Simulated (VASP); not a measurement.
# Cs (Im-3m) in VASP: relaxation of cell and atoms with PBEsol

Aim: the relaxation of cell and atoms of Cs with PBEsol.

Program: VASP 6.6.1. These are calculated values, not measurements. Logs are shortened: lines on timing, memory, paths and dates and some standing lists are left out, and cuts for length are marked.

### 1 The cell of the first run

Symmetry: Im-3m, No. 229, cubic system. The conventional cell has a = 6.045 Å, b = 6.045 Å, c = 6.045 Å, α = 90.00°, β = 90.00°, γ = 90.00°.

### 2 Relaxation of cell and atoms, PBEsol

The input, INCAR:

```
ALGO = Normal
EDIFF = 1E-7
EDIFFG = -0.005
ENCUT = 500
GGA = PS
GGA_COMPAT = False
IBRION = 2
ISIF = 3
ISMEAR = -1
LASPH = True
LCHARG = False
LREAL = False
LWAVE = False
NELM = 120
NELMIN = 4
NSW = 60
PREC = Accurate
SIGMA = 0.05
```

The input, KPOINTS:

```
k-points
0
Gamma
  10 10 10
```

The input, POSCAR:

```
Cs
1.0
   -3.0224975320      3.0224975320      3.0224975320
    3.0224975320     -3.0224975320      3.0224975320
    3.0224975320      3.0224975320     -3.0224975320
Cs
1
Direct
    0.0000000000      0.0000000000      0.0000000000
```

Potentials or basis: VASP PAW PBE potentials, release 64 (Cs_sv).

Run with:

```sh
> cat potpaw_PBE.64/Cs_sv/POTCAR > POTCAR
> mpirun -np 1 vasp_std > vasp.out
```

OUTCAR:

```text
EDIFF = 1E-7
   EDIFFG = -0.005
   ENCUT = 500
   GGA = PS
   IBRION = 2
   ISIF = 3
   ISMEAR = -1
   LASPH = True
   LREAL = False
   NELM = 120
   NELMIN = 4
   NSW = 60
   PREC = Accurate

 ion  position               nearest neighbor table
   1  0.000  0.000  0.000-

  LATTYP: Found a body centered cubic cell.
 ALAT       =     6.0449950640

  Lattice vectors:

 A1 = (  -3.0224975320,   3.0224975320,   3.0224975320)
 A2 = (   3.0224975320,  -3.0224975320,   3.0224975320)
 A3 = (   3.0224975320,   3.0224975320,  -3.0224975320)

Analysis of symmetry for initial positions (statically):
=====================================================================
 Subroutine PRICEL returns:
 Original cell was already a primitive cell.

 Routine SETGRP: Setting up the symmetry group for a
 body centered cubic supercell.

 Subroutine GETGRP returns: Found 48 space group operations
 (whereof 48 operations were pure point group operations)
 out of a pool of 48 trial point group operations.

The static configuration has the point symmetry O_h .

Analysis of symmetry for dynamics (positions and initial velocities):
=====================================================================
 Subroutine PRICEL returns:
 Original cell was already a primitive cell.

 Routine SETGRP: Setting up the symmetry group for a
 body centered cubic supercell.

 Subroutine GETGRP returns: Found 48 space group operations
 (whereof 48 operations were pure point group operations)
 out of a pool of 48 trial point group operations.

The dynamic configuration has the point symmetry O_h .

 Subroutine INISYM returns: Found 48 space group operations
 (whereof 48 operations are pure point group operations),
 and found     1 'primitive' translations

----------------------------------------------------------------------------------------

                                     Primitive cell

  volume of cell :     110.4480

  direct lattice vectors                    reciprocal lattice vectors
    -3.022497532  3.022497532  3.022497532     0.000000000  0.165426107  0.165426107
     3.022497532 -3.022497532  3.022497532     0.165426107  0.000000000  0.165426107
     3.022497532  3.022497532 -3.022497532     0.165426107  0.165426107  0.000000000

  length of vectors
     5.235119291  5.235119291  5.235119291     0.233947844  0.233947844  0.233947844

  position of ions in fractional coordinates (direct lattice)
     0.000000000  0.000000000  0.000000000

  ion indices of the primitive-cell ions
   primitive index   ion index
                 1           1

----------------------------------------------------------------------------------------

 KPOINTS: k-points

Automatic generation of k-mesh.
 Grid dimensions read from file:
 generate k-points for:   10   10   10

 Generating k-lattice:

  Cartesian coordinates                     Fractional coordinates (reciprocal lattice)
     0.000000000  0.016542611  0.016542611     0.100000000  0.000000000  0.000000000
     0.016542611  0.000000000  0.016542611     0.000000000  0.100000000  0.000000000
     0.016542611  0.016542611  0.000000000     0.000000000  0.000000000  0.100000000

  Length of vectors
     0.023394784  0.023394784  0.023394784

  Shift w.r.t. Gamma in fractional coordinates (k-lattice)
     0.000000000  0.000000000  0.000000000

 Subroutine IBZKPT returns following result:
 ===========================================

 Found     47 irreducible k-points:

 Following reciprocal coordinates:
            Coordinates               Weight
  0.000000  0.000000  0.000000      1.000000
  0.100000  0.000000  0.000000     12.000000
  0.200000  0.000000  0.000000     12.000000
  0.300000  0.000000  0.000000     12.000000
  0.400000  0.000000  0.000000     12.000000
  0.500000  0.000000  0.000000      6.000000
[... 16 lines left out ...]
  0.300000  0.300000  0.100000      8.000000
 -0.300000  0.300000  0.100000     24.000000
 [... further k-points ...]
   k-points           NKPTS =     47   k-points in BZ     NKDIM =     47   number of bands    NBANDS=      8
   number of dos      NEDOS =    301   number of ions     NIONS =      1
   total plane-waves  NPLWV =  64000
   dimension x,y,z NGX =    40 NGY =   40 NGZ =   40
   dimension x,y,z NGXF=    80 NGYF=   80 NGZF=   80
   ions per type =               1
   NGX,Y,Z   is equivalent  to a cutoff of  12.70, 12.70, 12.70 a.u.
   NGXF,Y,Z  is equivalent  to a cutoff of  25.40, 25.40, 25.40 a.u.
 SYSTEM =  unknown system
   PREC   = accura    normal or accurate (medium, high low for compatibility)
   ISTART =      0    job   : 0-new  1-cont  2-samecut
   ICHARG =      2    charge: 1-file 2-atom 10-const
   ISPIN  =      1    spin polarized calculation?
   LNONCOLLINEAR =      F non collinear calculations
   LSORBIT =      F    spin-orbit coupling
   LASPH  =      T    aspherical Exc in radial PAW
   ENCUT  =  500.0 eV  36.75 Ry    6.06 a.u.   9.54  9.54  9.54*2*pi/ulx,y,z
   NELM   =    120;   NELMIN=  4; NELMDL= -5     # of ELM steps
   EDIFF  = 0.1E-06   stopping-criterion for ELM
   LREAL  =      F    real-space projection
   EDIFFG = -.5E-02   stopping-criterion for IOM
   NSW    =     60    number of steps for IOM
   IBRION =      2    ionic relax: 0-MD 1-quasi-New 2-CG
   NFREE  =      1    steps in history (QN), initial steepest desc. (CG)
   ISIF   =      3    stress and relaxation
   ISYM   =      2    0-nonsym 1-usesym 2-fastsym
   POTIM  = 0.5000    time-step for ionic-motion
   TEBEG  =    0.0;   TEEND  =   0.0 temperature during run
   PSTRESS=    0.0 pullay stress
   NELECT =       9.0000    total number of electrons
   NUPDOWN=      -1.0000    fix difference up-down
   EMIN   =  10.00;   EMAX   =-10.00  energy-range for DOS
   EFERMI =   0.00;   METHOD = LEGACY
   ISMEAR =    -1;   SIGMA  =   0.05  broadening in eV -4-tet -1-fermi 0-gaus
   EFERMI_NEDOS =   21; number of points for ismear=-14 and -15
   IALGO  =     38    algorithm
   IMIX   =      4    mixing-type and parameters
     AMIX     =   0.40;   BMIX     =  1.00
     AMIX_MAG =   1.60;   BMIX_MAG =  1.00
  volume/ion in A,a.u.               =     110.45       745.34
  Fermi-wavevector in a.u.,A,eV,Ry     =   0.709746  1.341226  6.853793  0.503740
  Thomas-Fermi vector in A             =   1.796410
   LORBIT       =      0    0 simple, 1 ext, 2 COOP (PROOUT), +10 PAW based schemes
   GGA     = PS    functional components
   LHFCALC =     F    Hartree Fock is set to
   AEXX    =    0.0000 exact exchange contribution
   IVDW    =     0    specifies the selected vdW correction
   LEPSILON=     F    determine dielectric tensor
   LRPA    =     F    only Hartree local field effects (RPA)
 conjugate gradient relaxation of ions
 non-spin polarized calculation
  energy-cutoff  :      500.00
  volume of cell :      110.45
 maximum number of plane-waves:      2826
 NGX is ok and might be reduce to    40

--------------------------------------- Ionic step        1  -------------------------------------------

 number of electron       8.9999998 magnetization

 Free energy of the ion-electron system (eV)
  ---------------------------------------------------
  ext. energy  EPLUGINS =         0.00000000
  ---------------------------------------------------
  free energy    TOTEN  =        -0.94515126 eV

  energy without entropy =       -0.93184380  energy(sigma->0) =       -0.93849753

------------------------ aborting loop because EDIFF is reached ----------------------------------------

  FORCE on cell =-STRESS in cart. coord.  units (eV):
  Direction    XX          YY          ZZ          XY          YZ          ZX
  --------------------------------------------------------------------------------------
  -------------------------------------------------------------------------------------
  Total       -0.0269921     -0.0269921     -0.0269921      0.0000000      0.0000000      0.0000000
  in kB       -0.3915518     -0.3915518     -0.3915518      0.0000000      0.0000000      0.0000000
  external PRESSURE =      -0.3915518 kB  Pullay stress =       0.0000000 kB

 VOLUME and BASIS-vectors are now :
 -----------------------------------------------------------------------------
  energy-cutoff  :      500.00
  volume of cell :      110.45
      direct lattice vectors                 reciprocal lattice vectors
    -3.022497532  3.022497532  3.022497532     0.000000000  0.165426107  0.165426107
     3.022497532 -3.022497532  3.022497532     0.165426107  0.000000000  0.165426107
     3.022497532  3.022497532 -3.022497532     0.165426107  0.165426107  0.000000000
[... 71 lines left out ...]
 POSITION                                       TOTAL-FORCE (eV/Angst)
 -----------------------------------------------------------------------------------
      0.00000      0.00000     -0.00000         0.000000     -0.000000     -0.000000
 -----------------------------------------------------------------------------------
    total drift:                               -0.000000     -0.000000     -0.000000

  FREE ENERGIE OF THE ION-ELECTRON SYSTEM (eV)
  ---------------------------------------------------
  free  energy   TOTEN  =        -0.9454097619 eV

  energy  without entropy=       -0.9320648173  energy(sigma->0) =       -0.93873729

--------------------------------------- Ionic step        4  -------------------------------------------

 number of electron       8.9999998 magnetization

 Free energy of the ion-electron system (eV)
  ---------------------------------------------------
  ext. energy  EPLUGINS =         0.00000000
  ---------------------------------------------------
  free energy    TOTEN  =        -0.94542259 eV

  energy without entropy =       -0.93206758  energy(sigma->0) =       -0.93874509

 E-fermi :   0.5275     XC(G=0):  -5.6372

 val. band max:        0.5041110241   @ k =  -0.3000   0.3000   0.3000
 cond. band min:       0.5315618648   @ k =   0.5000   0.0000   0.0000
 fundamental gap:      0.0274508407
 Fermi energy:         0.5275386143

 k-point     1 :       0.0000    0.0000    0.0000
  band No.  band energies     occupation
      1     -23.2860      2.00000
      2      -9.9952      2.00000
      3      -9.9952      2.00000
      4      -9.9952      2.00000
      5      -1.2215      2.00000
      6       3.0599      0.00000
      7       3.0599      0.00000
      8       3.0599      0.00000

 k-point     2 :       0.1000    0.0000    0.0000
  band No.  band energies     occupation
      1     -23.2852      2.00000
      2     -10.0121      2.00000
      3     -10.0006      2.00000
      4      -9.9952      2.00000
      5      -1.1038      2.00000
      6       2.9337      0.00000
      7       2.9470      0.00000
      8       3.1790      0.00000
[... 221 lines left out ...]
 k-point    23 :       0.3000    0.3000    0.1000
  band No.  band energies     occupation
      1     -23.2764      2.00000
      2     -10.1024      2.00000
      3     -10.1024      2.00000
      4     -10.0309      2.00000
      5       1.4139      0.00000
      6       1.4777      0.00000
      7       1.4777      0.00000
      8       3.5534      0.00000

 k-point    24 :      -0.3000    0.3000    0.1000
  band No.  band energies     occupation
      1     -23.2794      2.00000
      2     -10.1060      2.00000
      3     -10.0379      2.00000
      4     -10.0082      2.00000
      5      -0.1743      2.00000
      6       2.0396      0.00000
      7       2.4887      0.00000
      8       3.3384      0.00000

 [... further k-points ...]

------------------------ aborting loop because EDIFF is reached ----------------------------------------

  FORCE on cell =-STRESS in cart. coord.  units (eV):
  Direction    XX          YY          ZZ          XY          YZ          ZX
  --------------------------------------------------------------------------------------
  -------------------------------------------------------------------------------------
  Total        0.0004168      0.0004168      0.0004168      0.0000000      0.0000000     -0.0000000
  in kB        0.0061702      0.0061702      0.0061702      0.0000000      0.0000000     -0.0000000
  external PRESSURE =       0.0061702 kB  Pullay stress =       0.0000000 kB

 VOLUME and BASIS-vectors are now :
 -----------------------------------------------------------------------------
  energy-cutoff  :      500.00
  volume of cell :      108.22
      direct lattice vectors                 reciprocal lattice vectors
    -3.002008625  3.002008625  3.002008625     0.000000000  0.166555151  0.166555151
     3.002008625 -3.002008625  3.002008625     0.166555151  0.000000000  0.166555151
     3.002008625  3.002008625 -3.002008625     0.166555151  0.166555151  0.000000000

 POSITION                                       TOTAL-FORCE (eV/Angst)
 -----------------------------------------------------------------------------------
     -3.00201      3.00201      3.00201         0.000000     -0.000000      0.000000
 -----------------------------------------------------------------------------------
    total drift:                               -0.000000     -0.000000      0.000000

  FREE ENERGIE OF THE ION-ELECTRON SYSTEM (eV)
  ---------------------------------------------------
  free  energy   TOTEN  =        -0.9454225867 eV

  energy  without entropy=       -0.9320675841  energy(sigma->0) =       -0.93874509

 reached required accuracy - stopping structural energy minimisation
```

Wall time 1.9 min (1 thread of Intel Xeon (Emerald Rapids), shared host); peak memory 0.26 GiB.

Results:

* Free energy: -0.9454 eV
* Relaxed volume: 108.22 Å³/atom
* Relaxed cell: a = 5.200 Å, b = 5.200 Å, c = 5.200 Å, α = 109.47°, β = 109.47°, γ = 109.47°
* Space group after relaxing (to 0.1 Å): Im-3m (No. 229)
* Energy gained by relaxing: 0.3 meV/atom
* Ionic steps: 4
* Pressure after relaxing: 0.0 GPa
* Band gap on the k mesh: zero (an odd number of electrons rules out a gap without spin polarisation)

Step by step:
```
step  energy change (eV)  largest force (eV/Å)  pressure (GPa)  volume (Å³)
   1              0.0000                0.0000           -0.04       110.45
   2             -0.0001                0.0000           -0.03       110.02
   3             -0.0003                0.0000           -0.01       108.73
   4             -0.0003                0.0000            0.00       108.22
```

Final structure:
```cif
data_structure
_symmetry_space_group_name_H-M 'P 1'
_symmetry_Int_Tables_number 1
_cell_length_a 5.1996
_cell_length_b 5.1996
_cell_length_c 5.1996
_cell_angle_alpha 109.471
_cell_angle_beta 109.471
_cell_angle_gamma 109.471
_cell_volume 108.22
loop_
_atom_site_label
_atom_site_type_symbol
_atom_site_fract_x
_atom_site_fract_y
_atom_site_fract_z
_atom_site_occupancy
Cs1 Cs 0.00000 0.00000 0.00000 1
```

Caveat: the PAW data sets were made with another functional, which shifts forces and pressure a little; spin-orbit coupling is left out, which moves the levels of the heavy elements.

The gap in the log of VASP goes by the Fermi energy; the results here count the filled bands.